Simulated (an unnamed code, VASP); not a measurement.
Two plane-wave programs on Cs2H3

```xyz
5
Lattice="7.6440 0.0000 0.0000 -3.8220 6.6199 0.0000 0.0000 0.0000 4.0971" Properties=species:S:1:pos:R:3 pbc="T T T"
Cs    0.0000    4.4133    2.0486
Cs    3.8220    2.2066    2.0486
H     3.8220    0.0000    0.0000
H    -1.9110    3.3099    0.0000
H     1.9110    3.3099    0.0000
```

Alike in both runs: functional PBE; k mesh 6 × 6 × 10; occupations gaussian, width 0.1 eV; no spin polarisation.

The unnamed code relaxed the structure, and its values are those at the end. VASP's run is a single point on that final structure, the one shown.

|  | VASP | unnamed code |
| --- | --- | --- |
| version | VASP 6.6.1 | unnamed code |
| potentials or method | VASP PAW PBE potentials, release 64 (Cs_sv, H) | scalar-relativistic, plane waves, PAW |
| plane-wave cutoff (eV) | 520 | 420 |
| valence electrons in the cell | 21 | 21 |

```csv
,VASP,unnamed code,unnamed code less VASP
gap on the k mesh at the Fermi level (eV),none,none,-
pressure (GPa),0.0,0.0,0.00
```

A gap of «none» marks a metal or a gap that the smearing closes.

Spin-orbit coupling is off throughout.

Time and hardware:

|  | unnamed code | VASP |
| --- | --- | --- |
| wall time | 25 s | not given |
| run on | 1 thread | 1 core |
| processor | Intel Xeon Platinum 8488C (Sapphire Rapids) | Intel Xeon 8259CL |
| launch command | `dft run input.yaml --threads 1 --pin off --max-ram 2560MiB --backend cpu --events-out ev --progress --plain --runs-dir out` | `mpirun -np 1 vasp_std > vasp.out` |

Each run was timed once on a host shared with other jobs, which can slow it. The unnamed code's time covers its whole relaxation, of 4 steps. The unnamed code was a development build.
